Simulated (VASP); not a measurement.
Wanted: the native input for a VASP 6.6.1 run.

```
Task                   : single point
Functional             : PBE
Potentials or basis    : VASP PAW PBE potentials, release 64 (W_sv, S, H)
Cutoff                 : 400 eV
k mesh                 : 1 × 1 × 1
Occupations            : fermi-dirac, width 0.01 eV
Spin                   : collinear spin
Fixed moment           : 1 μB
Dipole correction      : no
Further INCAR settings : LREAL = Auto; ALGO = Normal; EDIFF = 1e-06; NBANDS = 272
```

The structure of HW18S36 (a cell with a defect) (H_i (antibonding at S)) lies in POSCAR:

```
HW18S36
1.0
    9.3812494643     -0.0000000850      0.0000000000
   -4.6906246585      8.1244003979      0.0000000000
    0.0000000000      0.0000000000     12.1647637133
W S H
18 36 1
Direct
    0.1125098394      0.2223910000      0.2496257410
    0.2209085651      0.1129404527      0.7518207346
    0.1126843969      0.5559973811      0.2495775172
    0.2188579190      0.4441740076      0.7549953188
    0.1121696150      0.8888986965      0.2495122479
    0.2206711646      0.7776326360      0.7518602832
    0.4455198126      0.2220224773      0.2491151988
    0.5543830978      0.1122716900      0.7515567550
    0.4459021128      0.5558731410      0.2493866017
    0.5553616972      0.4461190046      0.7507860363
    0.4454481044      0.8894069757      0.2490527071
    0.5554597065      0.7792028332      0.7507710389
    0.7788203626      0.2221150291      0.2494881668
    0.8871079104      0.1112809741      0.7524400337
    0.7793140933      0.5558325166      0.2493691936
    0.8877944039      0.4450965561      0.7523046304
    0.7792906615      0.8891587765      0.2494670868
    0.8878901519      0.7787080727      0.7518418650
    0.1105215051      0.2239289981      0.6217713037
    0.2227794378      0.1116136797      0.1188153904
    0.1087421339      0.2216215701      0.8836619722
    0.2230565217      0.1116243399      0.3802295818
    0.1110295214      0.5550790158      0.6217504190
    0.2231465672      0.4451652902      0.1189014788
    0.1095245740      0.5559213011      0.8838956642
    0.2230848942      0.4451352736      0.3802597274
    0.1107664233      0.8895476651      0.6213651142
    0.2227778202      0.7785279098      0.1186577806
    0.1107378932      0.8896087688      0.8822261622
    0.2230672852      0.7785322358      0.3802408458
    0.4431412747      0.2220348143      0.6208407697
    0.5564241268      0.1118794890      0.1184757677
    0.4437025579      0.2228985390      0.8820450824
    0.5561459959      0.1117052177      0.3801193563
    0.4548348039      0.5622422816      0.6155714990
    0.5564609165      0.4451850652      0.1187140212
    0.4445281955      0.5563693488      0.8816824390
    0.5567554349      0.4447972554      0.3794766144
    0.4429975796      0.8897094529      0.6209222043
    0.5564548300      0.7786074596      0.1187583712
    0.4435554769      0.8892429837      0.8820863114
    0.5566327636      0.7793629718      0.3795121328
    0.7774784398      0.2226579907      0.6213297333
    0.8898611748      0.1118998348      0.1189436078
    0.7762785062      0.2219777328      0.8827145187
    0.8897593875      0.1118554451      0.3802528191
    0.7788510409      0.5564627526      0.6210059251
    0.8899537287      0.4450146649      0.1189055511
    0.7764610172      0.5558336432      0.8825226058
    0.8897518589      0.4449641389      0.3801470811
    0.7785059520      0.8898373402      0.6204295100
    0.8897182899      0.7785459014      0.1186990822
    0.7762758826      0.8885007441      0.8826552761
    0.8894085827      0.7781585695      0.3803402618
    0.5805382940      0.6241178616      0.5298934833
```

One way to write it, as run:

INCAR

```
PREC     = Accurate       # precision mode
ENCUT    = 400            # plane-wave cutoff, eV
EDIFF    = 1E-6           # SCF threshold, eV
ISMEAR   = -1             # smearing method
SIGMA    = 0.01           # smearing width, eV
LREAL    = Auto         
LASPH    = True           # aspherical terms in the spheres
NELM     = 200            # most SCF steps
ALGO     = Normal         # electronic algorithm
ISIF     = 2              # what is computed and relaxed
LWAVE    = False          # write WAVECAR
LCHARG   = False          # write CHGCAR
ISPIN    = 2              # spin polarisation
MAGMOM   = 0 0.01 0 0.26 0 0.01 0.01 0 0.01 0.01 0.01 0.01 0.01 0.03 0 0.03 0 0 0 0 0.01 0 0 0 0.01 0 0 0 0 0 0.01 0 0.01 0 0.02 0 0 0 0.01 0 0.01 0 0 0 0 0 0 0 0 0 0 0 0 0 0.11 # initial moments
LORBIT   = 11             # projections on sites
NUPDOWN  = 1.0            # fixed moment
LMAXMIX  = 4              # l up to which the mixer works
GGA      = PE             # functional
NBANDS   = 272            # bands
GGA_COMPAT= False
```

KPOINTS

```
Automatic mesh
0
Gamma
  1 1 1
```

Potentials or basis: VASP PAW PBE potentials, release 64 (W_sv, S, H).

The run is started by

```sh
$ cat potpaw_PBE.64/W_sv/POTCAR potpaw_PBE.64/S/POTCAR potpaw_PBE.64/H/POTCAR > POTCAR
$ mpirun -np 1 vasp_gam > vasp.out
```

Results of the run:

The pressure is 6.3 GPa and the largest force is 0.576 eV/Å. The net moment is 1.00 μB per cell. The site moments are W +0.00, +0.01, +0.32, +0.04, -0.01; S +0.00, -0.00, +0.01, +0.03; H +0.09 μB. The valence electrons inside the program's atomic spheres are W 12.07, 12.06; S 3.73, 3.72; H 0.54.

Caveat: the k points lie up to 0.77 Å⁻¹ apart; the total moment is fixed, so each spin has its own Fermi level.

Run time: 22 min on 1 thread of Intel Xeon 8259CL (shared host), peak memory 0.98 GiB.
